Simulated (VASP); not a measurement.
Set up this calculation in VASP 6.6.1, as the native input.

```yaml
Task: single point
Functional: LDA
Potentials_or_basis: VASP PAW LDA potentials, release 64 (Ba_sv, Cr_pv, F)
Cutoff: 520 eV
k_mesh: 4 × 4 × 4
Occupations: gaussian, width 0.05 eV
Spin: collinear spin, ferromagnetic start
Starting_moments: "[0.0, 1.77, 0.0, 0.01, 0.0, 0.0, 0.0, 0.01] μB"
Fixed_moment: 2 μB
Hubbard_terms: Cr d U = 4.0 eV, J = 0.5 eV
Dipole_correction: no
LDAUTYPE: 1
Hund's_J: 0.5
Further_INCAR_settings: ALGO = Normal; EDIFF = 1e-06; NBANDS = 46
```

The structure of BaCrF6 lies in POSCAR:

```
BaCrF6
1.0
    3.6639988200      2.1154107000      2.3789998200
   -3.6639988200      2.1154107000      2.3789998200
    0.0000000000     -4.2308214000      2.3789998200
Ba Cr F
1 1 6
Direct
    0.5000000000      0.5000000000      0.5000000000
    0.0000000000      0.0000000000      0.0000000000
    0.2600000000      0.8970000000      0.2600000000
    0.2600000000      0.2600000000      0.8970000000
    0.8970000000      0.2600000000      0.2600000000
    0.7400000000      0.1030000000      0.7400000000
    0.1030000000      0.7400000000      0.7400000000
    0.7400000000      0.7400000000      0.1030000000
```

One way to write it, as run:

INCAR

```
SYSTEM = BaCrF6
PREC     = Accurate       ! precision mode
ENCUT    = 520            ! plane-wave cutoff, eV
EDIFF    = 1E-6           ! SCF threshold, eV
ISMEAR   = 0              ! smearing method
SIGMA    = 0.05           ! smearing width, eV
LREAL    = .False.        ! projectors in reciprocal space
LASPH    = .True.         ! aspherical terms in the spheres
NELM     = 150            ! most SCF steps
ALGO     = Normal         ! electronic algorithm
ISIF     = 2              ! what is computed and relaxed
LWAVE    = .False.        ! write WAVECAR
LCHARG   = .True.         ! write CHGCAR
ISPIN    = 2              ! spin polarisation
MAGMOM   = 0 1.77 0 0.01 0 0 0 0.01 ! initial moments
LORBIT   = 11             ! projections on sites
NUPDOWN  = 2.0            ! fixed moment
LMAXMIX  = 4              ! l up to which the mixer works
LDAU     = .True.         ! DFT+U
LDAUTYPE = 1            
LDAUL    = -1 2 -1        ! shell
LDAUU    = 0 4 0          ! U, eV
LDAUJ    = 0 0.5 0      
LDAUPRINT= 1            
LELF     = .True.         ! ELF
LVHAR    = .True.       
NBANDS   = 46             ! bands
```

KPOINTS

```
regular mesh
0
Gamma
  4 4 4
  0 0 0
```

Potentials or basis: VASP PAW LDA potentials, release 64 (Ba_sv, Cr_pv, F).

Command:

```sh
$ cat potpaw_LDA.64/Ba_sv/POTCAR potpaw_LDA.64/Cr_pv/POTCAR potpaw_LDA.64/F/POTCAR > POTCAR
$ mpirun -np 1 vasp_std > vasp.out
```

Results of the run:

The pressure is -3.0 GPa and the largest force is 0.703 eV/Å. The net moment is 2.00 μB per cell, the site moments are Ba -0.00; Cr +1.91; F +0.00, +0.01 (each value once) μB and the valence electrons inside the program's atomic spheres are Ba 7.78; Cr 10.81; F 6.06, 6.07 (each value once).

Caveat: the stress differs along the axes, from -5 to 0 GPa; the total moment is fixed, so each spin has its own Fermi level and the state may be an excited one; a cell with one magnetic atom can't hold antiferromagnetic order, which such compounds often take.

It took 3.3 min on 1 thread of AMD EPYC 9R45 96-Core Processor (Zen 5), with other jobs on the host, peak memory 0.28 GiB.
